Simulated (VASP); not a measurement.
Here is a VASP 6.6.1 calculation.

POSCAR

```
TaN
1.0
    5.3562505130      0.0000000000      0.0000000000
   -2.6781252565      4.6386490133      0.0000000000
    0.0000000000      0.0000000000      2.9460930637
Ta N
3 3
Direct
    0.0000000000      0.0000000000      0.0000000000
    0.3333333333      0.6666666667      0.5000000000
    0.6666666667      0.3333333333      0.5000000000
    0.5000000000      0.0000000000      0.0000000000
    0.5000000000      0.5000000000      0.0000000000
    0.0000000000      0.5000000000      0.0000000000
```

Contents of INCAR.step1:

```
  PREC = Accurate
  ENCUT = 600
  ISMEAR = 0
  SIGMA = 0.1
  LREAL = F
  LASPH = T
  NELM = 100
  GGA = PE
  ALGO = Normal
  EDIFF = 1E-4
  LWAVE = T
  LCHARG = F
  KPAR = 4
```

File INCAR.step2:

```
  PREC = Accurate
  ENCUT = 600
  EDIFF = 1E-6
  ISMEAR = 0
  SIGMA = 0.1
  LREAL = F
  LASPH = T
  NELM = 100
  ALGO = Normal
  ISIF = 4
  LWAVE = F
  LCHARG = F
  METAGGA = R2SCAN
  LMIXTAU = T
  IBRION = 2
  NSW = 50
  EDIFFG = -0.01
  ISTART = 1
  KPAR = 4
```

Contents of KPOINTS:

```
regular mesh
0
Gamma
  9 9 12
```

Potentials or basis: VASP PAW PBE potentials, release 64 (Ta_pv, N).

The run is started by

```console
$ cat potpaw_PBE.64/Ta_pv/POTCAR potpaw_PBE.64/N/POTCAR > POTCAR
$ cp INCAR.step1 INCAR
$ mpirun -np 4 vasp_std > vasp.out
$ cp INCAR.step2 INCAR
$ mpirun -np 4 vasp_std > vasp.out
```

Q: Estimate the band gap on the k mesh.

A: Zero (bands 24 and 25 overlap by 2.09 eV).

Final structure:
```cif
data_structure
_symmetry_space_group_name_H-M 'P 1'
_symmetry_Int_Tables_number 1
_cell_length_a 5.3691
_cell_length_b 5.3691
_cell_length_c 2.9320
_cell_angle_alpha 90.000
_cell_angle_beta 90.000
_cell_angle_gamma 120.000
_cell_volume 73.20
loop_
_atom_site_label
_atom_site_type_symbol
_atom_site_fract_x
_atom_site_fract_y
_atom_site_fract_z
_atom_site_occupancy
Ta1 Ta 0.00000 0.00000 0.00000 1
Ta2 Ta 0.33333 0.66667 0.50000 1
Ta3 Ta 0.66667 0.33333 0.50000 1
N1 N 0.50000 0.00000 0.00000 1
N2 N 0.50000 0.50000 0.00000 1
N3 N 0.00000 0.50000 0.00000 1
```

Caveat: spin-orbit coupling is left out, which moves the levels of the heavy elements.

The r2SCAN cell relaxation behind this (6 atoms in its input) took 19 min on 4 MPI ranks of virtual AMD Turin. The host was shared with other jobs.
